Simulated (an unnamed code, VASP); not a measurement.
Two plane-wave programs on WSe2

```
W Se
1.0
     3.07684    0.00000    0.00000
    -1.53842    2.94859    0.00000
     0.00000    0.00000    7.16885
W Se
1 2
Direct
  0.00000 0.00000 0.00000
  0.33333 0.66667 0.24055
  0.33333 0.66667 0.75945
```

Change from the starting cell: strain +e along x and -e along y -0.0500, strain +e along z and -e/2 along x and y +0.0233.

Alike in both runs: task single point; functional PBE; dispersion D3(BJ); k mesh 9 × 9 × 4; occupations gaussian, width 0.05 eV; no spin polarisation.

|  | VASP | unnamed code |
| --- | --- | --- |
| version | VASP 6.6.1 | unnamed code |
| potentials or method | VASP PAW PBE potentials, release 64 (W_sv, Se) | scalar-relativistic, plane waves, PAW |
| plane-wave cutoff (eV) | 520 | 420 |
| valence electrons in the cell | 26 | 46 |

```csv
,VASP,unnamed code,unnamed code less VASP
gap on the k mesh at the Fermi level (eV),1.11,1.11,0.000
least direct gap on the mesh (eV),1.80,1.81,+0.004
pressure (GPa),1.1,0.8,-0.30
"traceless stress, the component that is largest in VASP (GPa)",11.73,11.74,+0.015
rms of the force components (eV/Å),0.271,0.279,+0.0087
```

Atom by atom the forces differ by 0.022 eV/Å (rms over components). VASP's potentials hold 26 valence electrons a cell and the unnamed code's 46, so a difference there can come from the potentials and not from the codes.

Spin-orbit coupling is off throughout.

Cost of the runs:

- unnamed code: 22 s of wall time on 1 thread of an Arm Neoverse N1, started by `dft run input.yaml --threads 1 --pin off --max-ram 2048MiB --backend cpu --events-out ev --progress --plain --runs-dir out`.

Each time is that of a single run on a shared host, so it is rough. A time includes anything else that the run computed. The unnamed code was a development build. These times show the scale of the cost.
